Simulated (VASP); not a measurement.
# TiSi12N16 (a cell with a defect) in VASP: notebook, part 2 of 2

VASP 6.6.1. Earlier steps stand in the parts before.

## (3) Single point, PBE

File INCAR:

```
PREC = Accurate
ENCUT = 520
EDIFF = 1E-6
ISMEAR = -1
SIGMA = 0.01
LREAL = False
LASPH = True
NELM = 120
ALGO = Normal
ISIF = 2
LWAVE = False
LCHARG = False
GGA = PE
NBANDS = 90
GGA_COMPAT = False
```

File KPOINTS:

```
regular mesh
0
Gamma
  1 1 1
```

File POSCAR:

```
TiSi12N16
1.0
    7.6633883300      0.0000000000      0.0000000000
   -3.8316941700      6.6366889800      0.0000000000
    0.0000000000      0.0000000000      5.8522780000
Si N Ti
12 16 1
Direct
    0.2253892940      0.8202112554      0.3735049839
    0.4010166100      0.2256464036      0.1290796507
    0.8220976361      0.5877902387      0.1291143380
    0.1802397937      0.4129057439      0.3744254801
    0.5996655219      0.7767459068      0.3741191037
    0.7730790676      0.1798405807      0.1275952714
    0.2240991468      0.8178728906      0.8807947948
    0.4001577674      0.2246594657      0.6228219165
    0.8249510644      0.5955927740      0.6223248451
    0.1760741354      0.4080697481      0.8779094226
    0.5969853104      0.7737742443      0.8776631937
    0.7746335502      0.1801758382      0.6238039273
    0.3386732537      0.6722516323      0.3752383260
    0.6605812367      0.3290574572      0.1239917174
    0.9647417227      0.6618976742      0.3746349712
    0.2836931733      0.9630335276      0.1264473424
    0.6814662209      0.7136447126      0.1251622018
    0.3297403284      0.2990596676      0.3772886387
    0.0355827177      0.3396080496      0.1271508291
    0.7094163517      0.0388360824      0.3766521344
    0.3366939232      0.6682653072      0.8762859522
    0.6621523950      0.3312049136      0.6245863577
    0.9616826332      0.6532866032      0.8784140125
    0.2749496188      0.9583997411      0.6282128088
    0.6789678447      0.7164974906      0.6270939282
    0.3130965994      0.2796287434      0.8766473500
    0.0379030831      0.3329524717      0.6251912503
    0.7205061342      0.0404106627      0.8765449967
   -0.0198988847     -0.0413341654     -0.1968682964
```

Potentials or basis: VASP PAW PBE potentials, release 64 (Si, N, Ti_sv).

On the command line:

```
cat potpaw_PBE.64/Si/POTCAR potpaw_PBE.64/N/POTCAR potpaw_PBE.64/Ti_sv/POTCAR > POTCAR
mpirun -np 1 vasp_gam > vasp.out
```

OUTCAR:

```text
PREC = Accurate
   ENCUT = 520
   EDIFF = 1E-6
   ISMEAR = -1
   LREAL = False
   LASPH = True
   NELM = 120
   ISIF = 2
   GGA = PE

 ion  position               nearest neighbor table
   1  0.225  0.820  0.374-  16 1.73  13 1.74  15 1.74  24 1.76   7 2.88   4 2.96   7 2.97   9 3.04
                             3 3.04   5 3.05   2 3.05   8 3.06
   2  0.401  0.226  0.129-  14 1.73  18 1.74  16 1.75  26 1.76   8 2.89   8 2.96   3 3.03   6 3.04
                             1 3.05   4 3.07   7 3.08  10 3.08
   3  0.822  0.588  0.129-  15 1.72  14 1.73  23 1.74  17 1.77   9 2.89   6 2.96   9 2.97   2 3.03
                             1 3.04   7 3.05   5 3.09  11 3.10
   4  0.180  0.413  0.374-  13 1.74  19 1.74  27 1.75  18 1.75  10 2.91  10 2.95   1 2.96   5 3.02
                             2 3.07  12 3.07   6 3.07   8 3.08
   5  0.600  0.777  0.374-  13 1.74  20 1.75  17 1.75  25 1.75  11 2.91  11 2.95   4 3.02   6 3.05
                             1 3.05  12 3.06   9 3.07   3 3.09
   6  0.773  0.180  0.128-  20 1.73  28 1.74  14 1.74  19 1.76  12 2.90  12 2.95   3 2.96   2 3.04
                             5 3.05  10 3.05   4 3.07  11 3.07
   7  0.224  0.818  0.881-  16 1.73  21 1.75  24 1.75  23 1.76  29 2.62   1 2.88   1 2.97  10 2.97
                            11 3.04   3 3.05   9 3.06   2 3.08   8 3.10
   8  0.400  0.225  0.623-  18 1.73  22 1.75  26 1.76  24 1.77   2 2.89   2 2.96  29 3.01  12 3.05
[... 331 lines left out ...]
     82      12.7783      0.00000
 [bands above 82 left out]

------------------------ aborting loop because EDIFF is reached ----------------------------------------

  FORCE on cell =-STRESS in cart. coord.  units (eV):
  Direction    XX          YY          ZZ          XY          YZ          ZX
  --------------------------------------------------------------------------------------
  -------------------------------------------------------------------------------------
  Total       -9.7369244     -5.5194109     38.3506467      1.6493334      0.3284706      0.7638654
  in kB      -52.4125311    -29.7102334    206.4362814      8.8781362      1.7681123      4.1117826
  external PRESSURE =      41.4378390 kB  Pullay stress =       0.0000000 kB

 VOLUME and BASIS-vectors are now :
 -----------------------------------------------------------------------------
  energy-cutoff  :      520.00
  volume of cell :      297.64
      direct lattice vectors                 reciprocal lattice vectors
     7.663388330  0.000000000  0.000000000     0.130490582  0.075338772  0.000000000
    -3.831694170  6.636688980  0.000000000     0.000000000  0.150677545  0.000000000
     0.000000000  0.000000000  5.852278000     0.000000000  0.000000000  0.170873632

 POSITION                                       TOTAL-FORCE (eV/Angst)
 -----------------------------------------------------------------------------------
     -1.41555      5.44349      2.18586         0.066092      0.079180     -0.002698
      2.20854      1.49755      0.75541         0.034529     -0.047283      0.100787
      4.04782      3.90098      0.75561        -0.163396     -0.229731      0.123761
     -0.20088      2.74033      2.19124         0.040600     -0.066402      0.023707
      1.61922      5.15502      2.18945        -0.008911     -0.116982      0.000679
      5.23531      1.19355      0.74672        -0.110235     -0.073731      0.097980
[... 21 lines left out ...]
      5.36668      0.26819      5.12979         0.034743     -0.097783      0.102242
      3.83758      6.36237      4.70015         0.074009      1.354497     -2.522212
 -----------------------------------------------------------------------------------
    total drift:                               -0.000020      0.000089      0.000756

  FREE ENERGIE OF THE ION-ELECTRON SYSTEM (eV)
  ---------------------------------------------------
  free  energy   TOTEN  =      -228.2213950783 eV

  energy  without entropy=     -228.2213950743  energy(sigma->0) =     -228.22139508
```

stdout:

```text
POSCAR found type information on POSCAR SiN Ti
 POSCAR found :  3 types and      29 ions
 scaLAPACK will be used
 -----------------------------------------------------------------------------
|                                                                             |
|                                                                             |
|     You have a (more or less) 'large supercell' and for larger cells it     |
|     might be more efficient to use real-space projection operators.         |
|     Therefore, try LREAL= Auto in the INCAR file.                           |
|     Mind: For very accurate calculation, you might also keep the            |
|     reciprocal projection scheme (i.e. LREAL=.FALSE.).                      |
|                                                                             |
 -----------------------------------------------------------------------------

 LDA part: xc-table for (Slater+PW92), standard interpolation
 POSCAR, INCAR and KPOINTS ok, starting setup
 FFT: planning ... GRIDC
 FFT: planning ... GRID_SOFT
 FFT: planning ... GRID
 WAVECAR not read
 entering main loop
```

It took 95 s on 1 thread of Intel Xeon Platinum 8375C at 2.90GHz (Ice Lake), shared host; peak memory 0.4 GiB.

Results:

```yaml
Free_energy: -228.2214 eV
Pressure: 4.1 GPa
Largest_force: 2.864 eV/Å
```

Forces on the atoms (eV/Å):
```
Si   0.066  0.079 -0.003
Si   0.035 -0.047  0.101
Si  -0.163 -0.230  0.124
Si   0.041 -0.066  0.024
Si  -0.009 -0.117  0.001
Si  -0.110 -0.074  0.098
Si  -0.266  0.116  0.276
Si   0.021 -0.091  0.059
Si  -0.218  0.070  0.039
Si   0.136 -0.039  0.149
Si   0.236 -0.046  0.146
Si  -0.002 -0.067  0.051
N   -0.043 -0.059  0.037
N    0.010 -0.086  0.041
N    0.005 -0.037  0.051
N    0.276  0.096  0.182
N    0.129 -0.188  0.205
N   -0.040 -0.140  0.116
N   -0.036 -0.078  0.063
N    0.049 -0.071  0.101
N   -0.024  0.055  0.101
N    0.054 -0.017  0.007
N   -0.466  0.295  0.191
N   -0.060 -0.107  0.088
N   -0.089 -0.110 -0.043
N    0.141 -0.003  0.103
N    0.220 -0.294  0.113
N    0.035 -0.098  0.102
Ti   0.074  1.354 -2.522
```

Levels at points of the mesh, in eV from the Fermi level:
| k point | band 67 | band 68 | band 69 | band 70 | band 71 | band 72 | band 73 | band 74 |
| --- | --- | --- | --- | --- | --- | --- | --- | --- |
| (0.00, 0.00, 0.00) | -3.44 | -3.21 | -0.46 | -0.19 | 0.19 | 0.78 | 1.07 | 1.20 |

Caveat: the k points lie up to 1.07 Å⁻¹ apart, too coarse for converged energies, forces and pressures.

## (4) Single point, PBE

Edit INCAR of step 3 so:

```diff
@@ -11,4 +11,7 @@
 LWAVE = False
-LCHARG = False
+LCHARG = True
 GGA = PE
+LELF = True
+LVHAR = True
+NELECT = 138.0
 NBANDS = 90
```

File KPOINTS:

```
Automatic mesh
0
Gamma
  1 1 1
```

File POSCAR:

```
TiSi12N16
1.0
    7.6633883300      0.0000000000      0.0000000000
   -3.8316941700      6.6366889800      0.0000000000
    0.0000000000      0.0000000000      5.8522780000
Si N Ti
12 16 1
Direct
    0.2165482864      0.8201984478      0.3764033424
    0.4114144889      0.2326542655      0.1304613349
    0.8155358284      0.5896122316      0.1293855145
    0.1830881217      0.4054027555      0.3762123057
    0.5853882957      0.7683872207      0.3764376880
    0.7732198869      0.1742647581      0.1289684120
    0.2248356014      0.8224063259      0.8731963861
    0.4126179277      0.2318252377      0.6223299713
    0.8145113956      0.5911411567      0.6240904824
    0.1827297383      0.4142720878      0.8716950904
    0.5907497927      0.7665974728      0.8727553612
    0.7754368494      0.1755883097      0.6233311200
    0.3252189370      0.6675712864      0.3720467483
    0.6692987271      0.3292522833      0.1200623074
    0.9567156476      0.6606199286      0.3764170123
    0.2697059458      0.9654693808      0.1231004405
    0.6708082922      0.7086250409      0.1257698284
    0.3466664738      0.3091154348      0.3760918398
    0.0403138386      0.3083903745      0.1222402627
    0.6968783026      0.0318438909      0.3758984108
    0.3320341654      0.6718212973      0.8778009179
    0.6702536036      0.3297180276      0.6348273271
    0.9575703697      0.6888474078      0.8764031716
    0.2802642518      0.9663155859      0.6259695797
    0.6553812427      0.6930479964      0.6235019936
    0.3241263034      0.2874633730      0.8757160887
    0.0396442678      0.3211737067      0.6254509782
    0.7300219352      0.0324098358      0.8754995918
    0.0271755439      0.0200151010     -0.0549565485
```

Potentials or basis: VASP PAW PBE potentials, release 64 (Si, N, Ti_sv).

On the command line:

```
cat potpaw_PBE.64/Si/POTCAR potpaw_PBE.64/N/POTCAR potpaw_PBE.64/Ti_sv/POTCAR > POTCAR
mpirun -np 1 vasp_gam > vasp.out
```

OUTCAR:

```text
PREC = Accurate
   ENCUT = 520
   EDIFF = 1E-6
   ISMEAR = -1
   LREAL = False
   LASPH = True
   NELM = 120
   ISIF = 2
   GGA = PE
   NELECT = 138.0

 ion  position               nearest neighbor table
   1  0.217  0.820  0.376-  15 1.74  13 1.74  24 1.75  16 1.77   7 2.91   7 2.95   3 3.04   9 3.04
                             5 3.04   4 3.06   8 3.09   2 3.09
   2  0.411  0.233  0.130-  18 1.72  14 1.73  26 1.77  16 1.77  29 2.78   8 2.88   3 2.93   8 2.97
                             6 3.02   4 3.03   1 3.09   7 3.11  10 3.12
   3  0.816  0.590  0.129-  15 1.72  14 1.73  17 1.75  23 1.77   9 2.90   2 2.93   9 2.96   6 3.03
                             1 3.04  11 3.07   5 3.08   7 3.11
   4  0.183  0.405  0.376-  13 1.74  18 1.74  27 1.74  19 1.77  10 2.90   5 2.94  10 2.95   2 3.03
                             8 3.05   1 3.06  12 3.07   6 3.09
   5  0.585  0.768  0.376-  25 1.74  13 1.74  20 1.76  17 1.76  11 2.91   4 2.94  11 2.95   1 3.04
                             6 3.06  12 3.07   9 3.07   3 3.08
   6  0.773  0.174  0.129-  20 1.73  14 1.73  28 1.77  19 1.77  12 2.89  29 2.94  12 2.96   2 3.02
                             3 3.03   5 3.06   4 3.09  11 3.10  10 3.12
   7  0.225  0.822  0.873-  21 1.72  24 1.74  16 1.76  23 1.77  29 2.66   1 2.91   1 2.95  10 2.98
                            11 3.04   8 3.09   9 3.10   3 3.11   2 3.11
   8  0.413  0.232  0.622-  18 1.73  22 1.73  24 1.76  26 1.77   2 2.88   9 2.93   2 2.97  12 3.02
                             4 3.05   1 3.09   7 3.09  10 3.11
   9  0.815  0.591  0.624-  15 1.73  22 1.74  25 1.75  23 1.77   3 2.90   8 2.93   3 2.96  11 3.03
                             1 3.04  12 3.05   5 3.07   7 3.10
  10  0.183  0.414  0.872-  21 1.72  27 1.73  19 1.76  26 1.78  29 2.67   4 2.90  11 2.94   4 2.95
                             7 2.98  12 3.08   8 3.11   6 3.12   2 3.12
  11  0.591  0.767  0.873-  25 1.72  21 1.74  17 1.74  28 1.76   5 2.91  10 2.94  29 2.94   5 2.95
                             9 3.03   7 3.04   3 3.07  12 3.09   6 3.10
  12  0.775  0.176  0.623-  22 1.73  20 1.73  27 1.76  28 1.77   6 2.89   6 2.96   8 3.02   9 3.05
                             5 3.07   4 3.07  10 3.08  11 3.09
  13  0.325  0.668  0.372-   5 1.74   4 1.74   1 1.74
  14  0.669  0.329  0.120-   6 1.73   2 1.73   3 1.73
  15  0.957  0.661  0.376-   3 1.72   9 1.73   1 1.74
  16  0.270  0.965  0.123-   7 1.76   1 1.77   2 1.77  29 2.34
  17  0.671  0.709  0.126-  11 1.74   3 1.75   5 1.76
  18  0.347  0.309  0.376-   2 1.72   8 1.73   4 1.74
  19  0.040  0.308  0.122-  10 1.76   6 1.77   4 1.77
[... 210 lines left out ...]
  volume of cell :      297.64
 maximum number of plane-waves:      3980
 NGX is ok and might be reduce to    60
   NGX = 29   NGY = 29   NGZ = 21

 number of electron     137.9999997 magnetization

 Free energy of the ion-electron system (eV)
  ---------------------------------------------------
  ext. energy  EPLUGINS =         0.00000000
  ---------------------------------------------------
  free energy    TOTEN  =      -247.83371966 eV

  energy without entropy =     -247.80775253  energy(sigma->0) =     -247.82073610

 E-fermi :   9.2643     XC(G=0): -10.9831

 val. band max:        9.2582499273   @ k =   0.0000   0.0000   0.0000
 cond. band min:       9.2703827761   @ k =   0.0000   0.0000   0.0000
 fundamental gap:      0.0121328488
 Fermi energy:         9.2643163517

 k-point     1 :       0.0000    0.0000    0.0000
  band No.  band energies     occupation
      1     -48.5022      2.00000
      2     -25.1065      2.00000
      3     -24.7712      2.00000
      4     -24.5951      2.00000
      5     -10.7839      2.00000
      6      -9.4814      2.00000
[... 73 lines left out ...]
     80      12.3602      0.00000
     81      12.4808      0.00000
 [bands above 81 left out]

------------------------ aborting loop because EDIFF is reached ----------------------------------------

  FORCE on cell =-STRESS in cart. coord.  units (eV):
  Direction    XX          YY          ZZ          XY          YZ          ZX
  --------------------------------------------------------------------------------------
  -------------------------------------------------------------------------------------
  Total      -27.2413480    -27.3419669      4.6178861      2.1708894      0.2797862      0.1121715
  in kB     -146.6364472   -147.1780652     24.8574488     11.6856005      1.5060510      0.6038039
  external PRESSURE =     -89.6523545 kB  Pullay stress =       0.0000000 kB

 VOLUME and BASIS-vectors are now :
 -----------------------------------------------------------------------------
  energy-cutoff  :      520.00
  volume of cell :      297.64
      direct lattice vectors                 reciprocal lattice vectors
     7.663388330  0.000000000  0.000000000     0.130490582  0.075338772  0.000000000
    -3.831694170  6.636688980  0.000000000     0.000000000  0.150677545  0.000000000
     0.000000000  0.000000000  5.852278000     0.000000000  0.000000000  0.170873632

 POSITION                                       TOTAL-FORCE (eV/Angst)
 -----------------------------------------------------------------------------------
     -1.48326      5.44340      2.20282         0.073356     -0.019548     -0.015810
      2.26137      1.54405      0.76350        -0.058071     -0.035227     -0.067428
      3.99055      3.91307      0.75720         0.063500     -0.005735     -0.019630
     -0.15030      2.69053      2.20170        -0.013250     -0.001203     -0.022934
      1.54183      5.09955      2.20302         0.037042      0.059195     -0.026826
      5.25776      1.15654      0.75476        -0.052872      0.022862     -0.040400
[... 21 lines left out ...]
      5.47026      0.21509      5.12367        -0.139690      0.063014     -0.036396
      0.13157      0.13283      5.53066        -0.406223     -0.347810      1.066085
 -----------------------------------------------------------------------------------
    total drift:                               -0.000528     -0.000195      0.000343

  FREE ENERGIE OF THE ION-ELECTRON SYSTEM (eV)
  ---------------------------------------------------
  free  energy   TOTEN  =      -247.8337196611 eV

  energy  without entropy=     -247.8077525331  energy(sigma->0) =     -247.82073610
```

stdout:

```text
POSCAR found type information on POSCAR SiN Ti
 POSCAR found :  3 types and      29 ions
 scaLAPACK will be used
 -----------------------------------------------------------------------------
|                                                                             |
|                                                                             |
|     You have a (more or less) 'large supercell' and for larger cells it     |
|     might be more efficient to use real-space projection operators.         |
|     Therefore, try LREAL= Auto in the INCAR file.                           |
|     Mind: For very accurate calculation, you might also keep the            |
|     reciprocal projection scheme (i.e. LREAL=.FALSE.).                      |
|                                                                             |
 -----------------------------------------------------------------------------

 LDA part: xc-table for (Slater+PW92), standard interpolation
 POSCAR, INCAR and KPOINTS ok, starting setup
 FFT: planning ... GRIDC
 FFT: planning ... GRID_SOFT
 FFT: planning ... GRID
 WAVECAR not read
 entering main loop
 the old and the new charge density differ
 old charge density:   140.00000 new  138.00000
    0.438E+01
```

Run time: 2 min. Hardware: 1 thread of Intel Xeon Platinum 8375C at 2.90GHz (Ice Lake), shared host; peak memory 0.39 GiB.

What came out:

```
Free energy   : -247.8337 eV
Largest force : 1.193 eV/Å
```

Forces in eV/Å, atoms in the order of the input:
```
Si   0.073 -0.020 -0.016
Si  -0.058 -0.035 -0.067
Si   0.064 -0.006 -0.020
Si  -0.013 -0.001 -0.023
Si   0.037  0.059 -0.027
Si  -0.053  0.023 -0.040
Si   0.068 -0.006 -0.077
Si  -0.036 -0.062  0.020
Si   0.029  0.016 -0.019
Si   0.060 -0.081 -0.104
Si  -0.004  0.068 -0.077
Si  -0.009  0.055 -0.011
N    0.073 -0.012 -0.095
N   -0.067  0.014 -0.013
N    0.019  0.020 -0.018
N    0.001 -0.046 -0.003
N    0.176  0.288 -0.064
N   -0.009 -0.041 -0.034
N    0.016 -0.054 -0.041
N    0.033  0.033 -0.032
N    0.055 -0.029  0.002
N   -0.042  0.032 -0.002
N    0.092  0.012 -0.021
N    0.208 -0.026 -0.085
N    0.011 -0.006 -0.040
N   -0.047 -0.090 -0.038
N   -0.131  0.177 -0.085
N   -0.140  0.063 -0.036
Ti  -0.406 -0.348  1.066
```

Caveat: the k points lie up to 1.07 Å⁻¹ apart, too coarse for converged energies, forces and pressures; the cell carries a net charge on a neutralising background, which shifts energy and pressure; the cell is charged against a uniform background, so pressure and absolute levels hang on convention.
